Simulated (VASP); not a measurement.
Write the native input for VASP 6.6.1 that does the following.

```yaml
Task: single point
Functional: PBE
Potentials_or_basis: VASP PAW PBE potentials, release 64 (Al, B, Sb)
Cutoff: 500 eV
k_mesh: 4 × 4 × 3
Occupations: gaussian, width 0.2 eV
Spin: no spin polarisation
Dipole_correction: no
Further_INCAR_settings: ALGO = Normal; EDIFF = 1e-06; NBANDS = 21
```

The structure of AlB2Sb3 lies in POSCAR:

```
AlB2Sb3
1.0
    6.5896413080      0.0000000000      0.0000000000
   -3.2948206540      5.7067967745      0.0000000000
    0.0000000000      0.0000000000      3.3137296999
Al B Sb
1 2 3
Direct
    0.0000000000      0.0000000000      0.0000000000
    0.3333333333      0.6666666667     -0.0005074305
    0.6666666667      0.3333333333      1.0005074305
    0.5000000000      0.0000000000      0.5000000000
    0.0000000000      0.5000000000      0.5000000000
    0.5000000000      0.5000000000      0.5000000000
```

The cell was generated, and may not be a known phase.

One way to write it, as run:

INCAR

```
ALGO = Normal
EDIFF = 1E-6
ENCUT = 500
GGA = PE
GGA_COMPAT = F
ISIF = 2
ISMEAR = 0
LASPH = T
LCHARG = F
LREAL = F
LWAVE = F
NBANDS = 21
NELM = 120
PREC = Accurate
SIGMA = 0.2
```

KPOINTS

```
k-points
0
Gamma
  4 4 3
```

Potentials or basis: VASP PAW PBE potentials, release 64 (Al, B, Sb).

Command:

```bash
$ cat potpaw_PBE.64/Al/POTCAR potpaw_PBE.64/B/POTCAR potpaw_PBE.64/Sb/POTCAR > POTCAR
$ mpirun -np 1 vasp_std > vasp.out
```

Results of the run:

* Pressure: -0.1 GPa
* Largest force: 0.011 eV/Å
* Band gap on the k mesh: zero (bands 12 and 13 overlap by 1.28 eV)

Caveat: the k points lie up to 0.63 Å⁻¹ apart, too coarse for converged energies and pressures of a metal; spin-orbit coupling is left out, which moves the levels of the heavy elements.

Run time: 22 s on 1 thread of Intel Xeon 8481C, with other jobs on the host, peak memory 0.23 GiB.
